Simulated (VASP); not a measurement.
# Cs (P6_3/mmc) in VASP: further runs, part 2 of 2

VASP 6.6.1. The steps go on from the part before.

### Step 3. Single point, PBE (46.62 Å³/atom)

File INCAR:

```
PREC = Accurate
ENCUT = 520
EDIFF = 1E-6
ISMEAR = -1
SIGMA = 0.05
LREAL = F
LASPH = T
NELM = 80
ALGO = Normal
ISIF = 2
LWAVE = F
LCHARG = F
GGA = PE
NBANDS = 26
```

File KPOINTS:

```
Automatic mesh
0
Gamma
  7 7 2
```

File POSCAR:

```
Cs
1.0
    4.0464251738      0.0000000000      0.0000000000
   -2.0232125869      3.5043069950      0.0000000000
    0.0000000000      0.0000000000     13.1508818147
Cs
4
Direct
    0.0000000000      0.0000000000      0.0000000000
    0.0000000000      0.0000000000      0.5000000000
    0.3333333333      0.6666666667      0.2500000000
    0.6666666667      0.3333333333      0.7500000000
```

Potentials or basis: VASP PAW PBE potentials, release 64 (Cs_sv).

Launch:

```bash
> cat potpaw_PBE.64/Cs_sv/POTCAR > POTCAR
> mpirun -np 1 vasp_std > vasp.out
```

OUTCAR:

```text
PREC = Accurate
   ENCUT = 520
   EDIFF = 1E-6
   ISMEAR = -1
   LREAL = F
   LASPH = T
   NELM = 80
   ISIF = 2
   GGA = PE

 ion  position               nearest neighbor table
   1  0.000  0.000  0.000-
   2  0.000  0.000  0.500-
   3  0.333  0.667  0.250-
   4  0.667  0.333  0.750-

  LATTYP: Found a hexagonal cell.
 ALAT       =     4.0464251738
 C/A-ratio  =     3.2500000000

  Lattice vectors:

 A1 = (   4.0464251738,   0.0000000000,   0.0000000000)
 A2 = (  -2.0232125869,   3.5043069950,   0.0000000000)
 A3 = (   0.0000000000,   0.0000000000,  13.1508818147)

Analysis of symmetry for initial positions (statically):
=====================================================================
 Subroutine PRICEL returns:
 Original cell was already a primitive cell.

 Routine SETGRP: Setting up the symmetry group for a
 hexagonal supercell.

 Subroutine GETGRP returns: Found 24 space group operations
 (whereof 12 operations were pure point group operations)
 out of a pool of 24 trial point group operations.

The static configuration has the point symmetry D_3d.
 The point group associated with its full space group is D_6h.

Analysis of symmetry for dynamics (positions and initial velocities):
=====================================================================
 Subroutine PRICEL returns:
 Original cell was already a primitive cell.

 Routine SETGRP: Setting up the symmetry group for a
 hexagonal supercell.

 Subroutine GETGRP returns: Found 24 space group operations
 (whereof 12 operations were pure point group operations)
 out of a pool of 24 trial point group operations.

The dynamic configuration has the point symmetry D_3d.
 The point group associated with its full space group is D_6h.
[... 106 lines left out ...]
   NUPDOWN=      -1.0000    fix difference up-down
   EMIN   =  10.00;   EMAX   =-10.00  energy-range for DOS
   EFERMI =   0.00;   METHOD = LEGACY
   ISMEAR =    -1;   SIGMA  =   0.05  broadening in eV -4-tet -1-fermi 0-gaus
   EFERMI_NEDOS =   21; number of points for ismear=-14 and -15
   IALGO  =     38    algorithm
   IMIX   =      4    mixing-type and parameters
     AMIX     =   0.40;   BMIX     =  1.00
     AMIX_MAG =   1.60;   BMIX_MAG =  1.00
  volume/ion in A,a.u.               =      46.62       314.60
  Fermi-wavevector in a.u.,A,eV,Ry     =   0.946163  1.787990 12.180279  0.895225
  Thomas-Fermi vector in A             =   2.074135
   LORBIT       =      0    0 simple, 1 ext, 2 COOP (PROOUT), +10 PAW based schemes
   GGA     = PE    functional components
   LHFCALC =     F    Hartree Fock is set to
   AEXX    =    0.0000 exact exchange contribution
   IVDW    =     0    specifies the selected vdW correction
   LEPSILON=     F    determine dielectric tensor
   LRPA    =     F    only Hartree local field effects (RPA)
 non-spin polarized calculation
  energy-cutoff  :      520.00
  volume of cell :      186.48
 maximum number of plane-waves:      5060
 NGX is ok and might be reduce to    30

 number of electron      36.0000002 magnetization

 Free energy of the ion-electron system (eV)
  ---------------------------------------------------
  ext. energy  EPLUGINS =         0.00000000
  ---------------------------------------------------
  free energy    TOTEN  =        -0.32668312 eV

  energy without entropy =       -0.27588088  energy(sigma->0) =       -0.30128200

 E-fermi :   3.9344     XC(G=0):  -8.3310

 val. band max:        3.9069953492   @ k =   0.2857   0.1429   0.5000
 cond. band min:       3.9867453010   @ k =   0.2857   0.2857   0.5000
 fundamental gap:      0.0797499518
 Fermi energy:         3.9344016451

 k-point     1 :       0.0000    0.0000    0.0000
  band No.  band energies     occupation
      1     -20.0555      2.00000
      2     -19.9383      2.00000
      3     -19.9069      2.00000
      4     -19.7826      2.00000
      5      -7.7796      2.00000
      6      -6.9705      2.00000
[... 453 lines left out ...]
     25       6.4134      0.00000
     26       6.4656      0.00000

------------------------ aborting loop because EDIFF is reached ----------------------------------------

  FORCE on cell =-STRESS in cart. coord.  units (eV):
  Direction    XX          YY          ZZ          XY          YZ          ZX
  --------------------------------------------------------------------------------------
  -------------------------------------------------------------------------------------
  Total        6.6261065      6.6261065      6.8846020      0.0000000     -0.0000000      0.0000000
  in kB       56.9299049     56.9299049     59.1508356      0.0000000     -0.0000000      0.0000000
  external PRESSURE =      57.6702151 kB  Pullay stress =       0.0000000 kB

 VOLUME and BASIS-vectors are now :
 -----------------------------------------------------------------------------
  energy-cutoff  :      520.00
  volume of cell :      186.48
      direct lattice vectors                 reciprocal lattice vectors
     4.046425174  0.000000000  0.000000000     0.247131717  0.142681563  0.000000000
    -2.023212587  3.504306995  0.000000000     0.000000000  0.285363126  0.000000000
     0.000000000  0.000000000 13.150881815     0.000000000  0.000000000  0.076040528

 POSITION                                       TOTAL-FORCE (eV/Angst)
 -----------------------------------------------------------------------------------
      0.00000      0.00000      0.00000        -0.000000      0.000000     -0.000000
      0.00000      0.00000      6.57544        -0.000000      0.000000     -0.000000
     -0.00000      2.33620      3.28772         0.000000     -0.000000      0.000000
      2.02321      1.16810      9.86316        -0.000000      0.000000     -0.000000
 -----------------------------------------------------------------------------------
    total drift:                               -0.000000      0.000000     -0.000000

  FREE ENERGIE OF THE ION-ELECTRON SYSTEM (eV)
  ---------------------------------------------------
  free  energy   TOTEN  =        -0.3266831212 eV

  energy  without entropy=       -0.2758808781  energy(sigma->0) =       -0.30128200
```

stdout:

```text
POSCAR found type information on POSCAR Cs
 POSCAR found :  1 types and       4 ions
 scaLAPACK will be used
 LDA part: xc-table for (Slater+PW92), standard interpolation
 POSCAR, INCAR and KPOINTS ok, starting setup
 FFT: planning ... GRIDC
 FFT: planning ... GRID_SOFT
 FFT: planning ... GRID
 WAVECAR not read
 entering main loop
```

Wall time 38 s (1 thread of Intel Xeon 6975P-C (Granite Rapids), shared host); peak memory 0.3 GiB.

What came out:

```
Free energy            : -0.3267 eV
Pressure               : 5.8 GPa
Band gap on the k mesh : zero (bands 18 and 19 overlap by 0.79 eV)
```

Stress tensor (GPa, compression positive):
```
5.69 0.00 0.00
0.00 5.69 0.00
0.00 0.00 5.92
```

Caveat: the cell stands under pressure; spin-orbit coupling is left out, which moves the levels of the heavy elements.

### Step 4. Single point, PBE

This run uses another cell than the first one, of 64.10 Å³/atom.

File INCAR:

```
PREC = Accurate
ENCUT = 520
EDIFF = 1E-6
ISMEAR = -1
SIGMA = 0.05
LREAL = False
LASPH = True
NELM = 100
ALGO = Normal
ISIF = 2
LWAVE = False
LCHARG = False
GGA = PE
NBANDS = 26
```

KPOINTS is that of step 3.

File POSCAR:

```
Cs
1.0
    4.4995845122      0.0000000000      0.0000000000
   -2.2497922561      3.8967544941      0.0000000000
    0.0000000000      0.0000000000     14.6236496647
Cs
4
Direct
    0.0000000000      0.0000000000      0.0000000000
    0.0000000000      0.0000000000      0.5000000000
    0.3333333333      0.6666666667      0.2500000000
    0.6666666667      0.3333333333      0.7500000000
```

Launch:

```bash
> cat potpaw_PBE.64/Cs_sv/POTCAR > POTCAR
> mpirun -np 1 vasp_std > vasp.out
```

It took 47 s on 1 thread of Intel Xeon 6975P-C (Granite Rapids), shared host; peak memory 0.38 GiB.

It converged, with:

```
Free energy            : -2.1375 eV
Pressure               : 2.9 GPa
Band gap on the k mesh : zero (bands 18 and 19 overlap by 1.52 eV)
```

Levels at points of the mesh, in eV from the Fermi level:
```csv
k point,band 14,band 15,band 16,band 17,band 18,band 19,band 20,band 21,band 22,band 23
"(0.00, 0.00, 0.00)",-10.17,-10.17,-10.16,-2.11,-1.05,-1.04,-0.27,1.82,1.86,1.96
"(0.00, 0.00, 0.50)",-10.18,-10.18,-10.18,-1.79,-1.79,-0.42,-0.42,1.76,1.76,2.39
```

Caveat: spin-orbit coupling is left out, which moves the levels of the heavy elements.

### Step 5. Single point, PBE (64.10 Å³/atom)

This run uses another cell than the first one, of 64.10 Å³/atom.

File INCAR:

```
SYSTEM = Cs
ALGO = Normal ; EDIFF = 1E-6
ENCUT = 520 ; GGA = PE
ISIF = 2 ; ISMEAR = -1
LASPH = .True. ; LCHARG = .False.
LREAL = .False. ; LWAVE = .False.
NBANDS = 26 ; NELM = 60
PREC = Accurate ; SIGMA = 0.05
```

File KPOINTS:

```
k-points
0
Gamma
  7 7 2
  0 0 0
```

POSCAR is that of step 4.

Launch:

```bash
> cat potpaw_PBE.64/Cs_sv/POTCAR > POTCAR
> mpirun -np 1 vasp_std > vasp.out
```

It took 46 s on 1 thread of Intel Xeon 6975P-C (Granite Rapids), shared host; peak memory 0.38 GiB.

The run converged. Its results:

| Item | Value |
| --- | --- |
| Free energy | -2.1375 eV |
| Pressure | 2.9 GPa |
| Band gap on the k mesh | zero (bands 18 and 19 overlap by 1.52 eV) |

Levels at points of the mesh, in eV from the Fermi level:
```csv
k point,band 14,band 15,band 16,band 17,band 18,band 19,band 20,band 21,band 22,band 23
"(0.00, 0.00, 0.00)",-10.17,-10.17,-10.16,-2.11,-1.05,-1.04,-0.27,1.82,1.86,1.96
"(0.00, 0.00, 0.50)",-10.18,-10.18,-10.18,-1.79,-1.79,-0.42,-0.42,1.76,1.76,2.39
```

Caveat: spin-orbit coupling is left out, which moves the levels of the heavy elements.

The gap in the log of VASP goes by the Fermi energy; the results here count the filled bands.